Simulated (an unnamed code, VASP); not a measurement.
## Si4Mo3: VASP beside the unnamed code

Contents of INCAR:

```
PREC = Accurate
ENCUT = 500
EDIFF = 1E-7
ISMEAR = 0
SIGMA = 0.2
LREAL = False
LASPH = True
NELM = 120
ALGO = Normal
ISIF = 3
LWAVE = False
LCHARG = False
GGA = PE
IBRION = 2
NSW = 36
EDIFFG = -0.08
GGA_COMPAT = False
NELMIN = 4
```

KPOINTS

```
Automatic mesh
0
Gamma
  4 4 3
```

POSCAR

```
Si4Mo3
1.0
    4.4961946500      0.0000000000      0.0000000000
   -2.2480973300      3.8938187900      0.0000000000
    0.0000000000      0.0000000000      6.9234813600
Si Mo
4 3
Direct
    0.3333333300      0.6666666700      0.7783285400
    0.3333333300      0.6666666700      0.2216714600
    0.6666666700      0.3333333300      0.2216714600
    0.6666666700      0.3333333300      0.7783285400
    0.5000000000      0.0000000000      0.0000000000
    0.0000000000      0.5000000000      0.0000000000
    0.5000000000      0.5000000000      0.0000000000
```

Input for the unnamed code:

```yaml
crystal:
  lattice:
    - [4.49619465, 0.0, 0.0]
    - [-2.24809733, 3.89381879, 0.0]
    - [0.0, 0.0, 6.92348136]
  atoms:
    - { symbol: Si, position: [0.33333333, 0.66666667, 0.77832854] }
    - { symbol: Si, position: [0.33333333, 0.66666667, 0.22167146] }
    - { symbol: Si, position: [0.66666667, 0.33333333, 0.22167146] }
    - { symbol: Si, position: [0.66666667, 0.33333333, 0.77832854] }
    - { symbol: Mo, position: [0.5, 0.0, 0.0] }
    - { symbol: Mo, position: [0.0, 0.5, 0.0] }
    - { symbol: Mo, position: [0.5, 0.5, 0.0] }
basis:
  ecutwfc: 420
kpoints:
  mp_grid: { grid: [4, 4, 3] }
hamiltonian:
  xc: pbe
scf:
  occupations: { method: gaussian, width: 0.2 }
  lower_state_search: "off"
output:
  forces: true
  stress: true
  eigenvalues: true
relax:
  adjacent_minimum: "off"
  f_tol: 0.08
  max_steps: 16
  cell: { stress_tol: 0.8 }
```

Alike in both runs: task relaxation of cell and atoms; functional PBE; k mesh 4 × 4 × 3; occupations gaussian, width 0.2 eV; no spin polarisation.

|  | VASP | unnamed code |
| --- | --- | --- |
| version | VASP 6.6.1 | unnamed code |
| potentials or method | VASP PAW PBE potentials, release 64 (Si, Mo_sv), cutoff 500 eV | scalar-relativistic, plane waves, PAW |
| valence electrons in the cell | 58 | 58 |

```csv
,VASP,unnamed code,unnamed code less VASP
"gap on the k mesh at the Fermi level, each at its own relaxed structure (eV)",none,none,-
relaxed volume (Å³/atom),22.31,22.47,+0.154
relaxed cell length with the largest relative difference (Å),5.312,5.341,+0.0290
```

A gap of «none» marks a metal or a gap that the smearing closes.

The k mesh is coarse, so the values compare programs but aren't converged. Noted on VASP's run: the volume moved by over 15 %.

Cost of the runs:

- unnamed code: 27 s of wall time on 1 thread of an Intel Xeon 6975P-C (Granite Rapids), started by `dft run input.yaml --threads 1 --pin off --max-ram 2560MiB --backend cpu --events-out ev --progress --plain --runs-dir out`.

Each run was timed once on a shared host, so it is rough. The unnamed code's time covers its whole relaxation, of 12 steps. The unnamed code was a development build.
